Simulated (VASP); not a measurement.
# V2N3 (P3m1) in VASP: further runs

V2N3 is run at these levels: PBEsol; tasks: single point.

All numbers are computed with VASP 6.6.1; they aren't measurements. Logs are shortened: lines on timing, memory, paths and dates and some standing lists are left out, and cuts for length are marked.

## Step 1: The cell of the first run

Symmetry: P3m1, No. 156, trigonal system. Conventional cell: a = 2.780 Å, b = 2.780 Å, c = 6.196 Å, α = 90.00°, β = 90.00°, γ = 120.00°. V (site symmetry 3m) has 6 N at 1.96 to 2.07 Å within 2.6 Å. V (site symmetry 3m) has 6 N at 1.95 to 2.08 Å within 2.6 Å. Within 2.6 Å of N (site symmetry 3m) lie 6 V at 1.96 to 2.08 Å and 2 N at 2.43 Å. N (site symmetry 3m) has 1 N at 1.33 Å within 1.8 Å. N (site symmetry 3m) has 1 N at 1.33 Å within 1.8 Å.

## Step 2: Single point, PBEsol (all N atoms moved -0.100 Å, as atom 3 along Cartesian [0 0 1])

The input, INCAR:

```
ALGO     = Normal         # electronic algorithm
EDIFF    = 1E-6           # SCF threshold, eV
ENCUT    = 520            # plane-wave cutoff, eV
GGA      = PS             # functional
ISIF     = 2              # what is computed and relaxed
ISMEAR   = 0              # smearing method
LASPH    = True           # aspherical terms in the spheres
LCHARG   = True           # write CHGCAR
LELF     = True           # ELF
LREAL    = False          # projectors in reciprocal space
LVHAR    = True         
LWAVE    = False          # write WAVECAR
NBANDS   = 28             # bands
NELM     = 60             # most SCF steps
PREC     = Accurate       # precision mode
SIGMA    = 0.15           # smearing width, eV
```

The input, KPOINTS:

```
k-points
0
Gamma
  18 18 8
```

The input, POSCAR:

```
V2N3
1.0
    2.7797869938      0.0000000000      0.0000000000
   -1.3898934969      2.4073661537      0.0000000000
    0.0000000000      0.0000000000      6.1963538749
V N
2 3
Direct
    0.6666666667      0.3333333333      0.3021155180
    0.3333333333      0.6666666667      0.6978844820
    0.0000000000      0.0000000000      0.4838614769
    0.0000000000      0.0000000000      0.0913013884
    0.0000000000      0.0000000000      0.8764215654
```

Potentials or basis: VASP PAW PBE potentials, release 64 (V_sv, N).

Run with:

```
$ cat potpaw_PBE.64/V_sv/POTCAR potpaw_PBE.64/N/POTCAR > POTCAR
$ mpirun -np 1 vasp_std > vasp.out
```

OUTCAR:

```text
EDIFF = 1E-6
   ENCUT = 520
   GGA = PS
   ISIF = 2
   ISMEAR = 0
   LASPH = True
   LREAL = False
   NELM = 60
   PREC = Accurate

 ion  position               nearest neighbor table
   1  0.667  0.333  0.302-   3 1.96   3 1.96   3 1.96   4 2.07   4 2.07   4 2.07
   2  0.333  0.667  0.698-   5 1.95   5 1.95   5 1.95   3 2.08   3 2.08   3 2.08
   3  0.000  0.000  0.484-   1 1.96   1 1.96   1 1.96   2 2.08   2 2.08   2 2.08
   4  0.000  0.000  0.091-   5 1.33   1 2.07   1 2.07   1 2.07
   5  0.000  0.000  0.876-   4 1.33   2 1.95   2 1.95   2 1.95

  LATTYP: Found a hexagonal cell.
 ALAT       =     2.7797869938
 C/A-ratio  =     2.2290750654

  Lattice vectors:

 A1 = (   2.7797869938,   0.0000000000,   0.0000000000)
 A2 = (  -1.3898934969,   2.4073661537,   0.0000000000)
 A3 = (   0.0000000000,   0.0000000000,   6.1963538749)

Analysis of symmetry for initial positions (statically):
=====================================================================
 Subroutine PRICEL returns:
 Original cell was already a primitive cell.

 Routine SETGRP: Setting up the symmetry group for a
 hexagonal supercell.

 Subroutine GETGRP returns: Found  6 space group operations
 (whereof  6 operations were pure point group operations)
 out of a pool of 24 trial point group operations.

The static configuration has the point symmetry C_3v.

Analysis of symmetry for dynamics (positions and initial velocities):
=====================================================================
 Subroutine PRICEL returns:
 Original cell was already a primitive cell.

 Routine SETGRP: Setting up the symmetry group for a
 hexagonal supercell.

 Subroutine GETGRP returns: Found  6 space group operations
 (whereof  6 operations were pure point group operations)
 out of a pool of 24 trial point group operations.

The dynamic configuration has the point symmetry C_3v.

 Subroutine INISYM returns: Found  6 space group operations
 (whereof  6 operations are pure point group operations),
 and found     1 'primitive' translations

----------------------------------------------------------------------------------------

                                     Primitive cell

  volume of cell :      41.4658

  direct lattice vectors                    reciprocal lattice vectors
     2.779786994  0.000000000  0.000000000     0.359739794  0.207695867  0.000000000
    -1.389893497  2.407366154  0.000000000     0.000000000  0.415391734  0.000000000
[... 94 lines left out ...]
   NSW    =      0    number of steps for IOM
   IBRION =     -1    ionic relax: 0-MD 1-quasi-New 2-CG
   NFREE  =      0    steps in history (QN), initial steepest desc. (CG)
   ISIF   =      2    stress and relaxation
   ISYM   =      2    0-nonsym 1-usesym 2-fastsym
   POTIM  = 0.5000    time-step for ionic-motion
   TEBEG  =    0.0;   TEEND  =   0.0 temperature during run
   PSTRESS=    0.0 pullay stress
   NELECT =      41.0000    total number of electrons
   NUPDOWN=      -1.0000    fix difference up-down
   EMIN   =  10.00;   EMAX   =-10.00  energy-range for DOS
   EFERMI =   0.00;   METHOD = LEGACY
   ISMEAR =     0;   SIGMA  =   0.15  broadening in eV -4-tet -1-fermi 0-gaus
   EFERMI_NEDOS =   21; number of points for ismear=-14 and -15
   IALGO  =     38    algorithm
   IMIX   =      4    mixing-type and parameters
     AMIX     =   0.40;   BMIX     =  1.00
     AMIX_MAG =   1.60;   BMIX_MAG =  1.00
  volume/ion in A,a.u.               =       8.29        55.96
  Fermi-wavevector in a.u.,A,eV,Ry     =   1.630946  3.082040 36.191276  2.659984
  Thomas-Fermi vector in A             =   2.723163
   LORBIT       =      0    0 simple, 1 ext, 2 COOP (PROOUT), +10 PAW based schemes
   GGA     = PS    functional components
   LHFCALC =     F    Hartree Fock is set to
   AEXX    =    0.0000 exact exchange contribution
   IVDW    =     0    specifies the selected vdW correction
   LEPSILON=     F    determine dielectric tensor
   LRPA    =     F    only Hartree local field effects (RPA)
 non-spin polarized calculation
 Gauss-broadening in eV      SIGMA  =   0.15
  energy-cutoff  :      520.00
  volume of cell :       41.47
 maximum number of plane-waves:      1134
 NGX is ok and might be reduce to    24
   NGX = 11   NGY = 11   NGZ = 23

 number of electron      41.0000003 magnetization

 Free energy of the ion-electron system (eV)
  ---------------------------------------------------
  ext. energy  EPLUGINS =         0.00000000
  ---------------------------------------------------
  free energy    TOTEN  =       -49.62208184 eV

  energy without entropy =      -49.59675624  energy(sigma->0) =      -49.60941904

 E-fermi :  10.3406     XC(G=0): -13.5982

 val. band max:       10.3388462090   @ k =  -0.1111   0.4444   0.1250
 cond. band min:      10.3412223829   @ k =   0.3333   0.3333   0.0000
 fundamental gap:      0.0023761740
 Fermi energy:        10.3406138476

 k-point     1 :       0.0000    0.0000    0.0000
  band No.  band energies     occupation
      1     -54.1202      2.00000
      2     -54.0727      2.00000
      3     -28.2112      2.00000
      4     -27.9165      2.00000
      5     -27.8658      2.00000
      6     -27.8658      2.00000
[... 733 lines left out ...]
     27      14.1659      0.00000
     28      14.7055      0.00000

 [... further k-points ...]

------------------------ aborting loop because EDIFF is reached ----------------------------------------

  FORCE on cell =-STRESS in cart. coord.  units (eV):
  Direction    XX          YY          ZZ          XY          YZ          ZX
  --------------------------------------------------------------------------------------
  -------------------------------------------------------------------------------------
  Total        1.0204165      1.0204165      0.6211188      0.0000000      0.0000000      0.0000000
  in kB       39.4274018     39.4274018     23.9991216      0.0000000      0.0000000      0.0000000
  external PRESSURE =      34.2846417 kB  Pullay stress =       0.0000000 kB

 VOLUME and BASIS-vectors are now :
 -----------------------------------------------------------------------------
  energy-cutoff  :      520.00
  volume of cell :       41.47
      direct lattice vectors                 reciprocal lattice vectors
     2.779786994  0.000000000  0.000000000     0.359739794  0.207695867  0.000000000
    -1.389893497  2.407366154  0.000000000     0.000000000  0.415391734  0.000000000
     0.000000000  0.000000000  6.196353875     0.000000000  0.000000000  0.161385231

 POSITION                                       TOTAL-FORCE (eV/Angst)
 -----------------------------------------------------------------------------------
      1.38989      0.80246      1.87201         0.000000     -0.000000     -2.746720
     -0.00000      1.60491      4.32434        -0.000000      0.000000     -2.822737
      0.00000      0.00000      2.99818         0.000000      0.000000      1.601087
      0.00000      0.00000      0.56574        -0.000000      0.000000      1.889798
      0.00000      0.00000      5.43062        -0.000000      0.000000      2.078572
 -----------------------------------------------------------------------------------
    total drift:                                0.000000     -0.000000     -0.000156

  FREE ENERGIE OF THE ION-ELECTRON SYSTEM (eV)
  ---------------------------------------------------
  free  energy   TOTEN  =       -49.6220818385 eV

  energy  without entropy=      -49.5967562377  energy(sigma->0) =      -49.60941904
```

OSZICAR:

```text
N       E                     dE             d eps       ncg     rms          rms(c)
DAV:   1     0.509038998434E+03    0.50904E+03   -0.23578E+04 14960   0.164E+03
DAV:   2    -0.169003193530E+02   -0.52594E+03   -0.50685E+03 15348   0.522E+02
DAV:   3    -0.595185692749E+02   -0.42618E+02   -0.41642E+02 17552   0.144E+02
DAV:   4    -0.604364277998E+02   -0.91786E+00   -0.91477E+00 17680   0.216E+01
DAV:   5    -0.604487494838E+02   -0.12322E-01   -0.12314E-01 18560   0.248E+00    0.489E+01
DAV:   6    -0.543739194272E+02    0.60748E+01   -0.11860E+02 19976   0.805E+01    0.196E+01
DAV:   7    -0.511612164085E+02    0.32127E+01   -0.63471E+01 19984   0.630E+01    0.203E+01
DAV:   8    -0.502335234331E+02    0.92769E+00   -0.10026E+01 19104   0.218E+01    0.959E+00
DAV:   9    -0.498140882785E+02    0.41944E+00   -0.77769E+00 20316   0.155E+01    0.520E+00
DAV:  10    -0.496245313824E+02    0.18956E+00   -0.12672E+00 19928   0.739E+00    0.753E-01
DAV:  11    -0.496223713793E+02    0.21600E-02   -0.26493E-02 17124   0.132E+00    0.289E-01
DAV:  12    -0.496221368833E+02    0.23450E-03   -0.49411E-03 17832   0.452E-01    0.131E-01
DAV:  13    -0.496220975595E+02    0.39324E-04   -0.30550E-04 17052   0.158E-01    0.624E-02
DAV:  14    -0.496220859242E+02    0.11635E-04   -0.25712E-04 18612   0.104E-01    0.196E-02
DAV:  15    -0.496220819361E+02    0.39881E-05   -0.36996E-05 16280   0.459E-02    0.692E-03
DAV:  16    -0.496220818385E+02    0.97650E-07   -0.23242E-06 12844   0.124E-02
   1 F= -.49622082E+02 E0= -.49609419E+02  d E =-.253256E-01
```

It took 15 min on 1 thread of Intel Xeon 8259CL, shared host; peak memory 0.36 GiB.

What came out:

```
Free energy            : -49.6221 eV
Pressure               : 3.4 GPa
Largest force          : 2.823 eV/Å
Band gap on the k mesh : zero (an odd number of electrons rules out a gap without spin polarisation)
```

Forces on the atoms (eV/Å):
```
V    0.000  0.000 -2.747
V    0.000  0.000 -2.823
N    0.000  0.000  1.601
N    0.000  0.000  1.890
N    0.000  0.000  2.079
```

Stress tensor (GPa, compression positive):
```
3.94 0.00 0.00
0.00 3.94 0.00
0.00 0.00 2.40
```

Caveat: the cell differs from its parent crystal (all N atoms moved -0.100 Å, as atom 3 along Cartesian [0 0 1]); the cell stands under pressure; the PAW data sets were made with another functional, which shifts forces and pressure a little; the run has no spin polarisation.

[end of part 1 of 2]
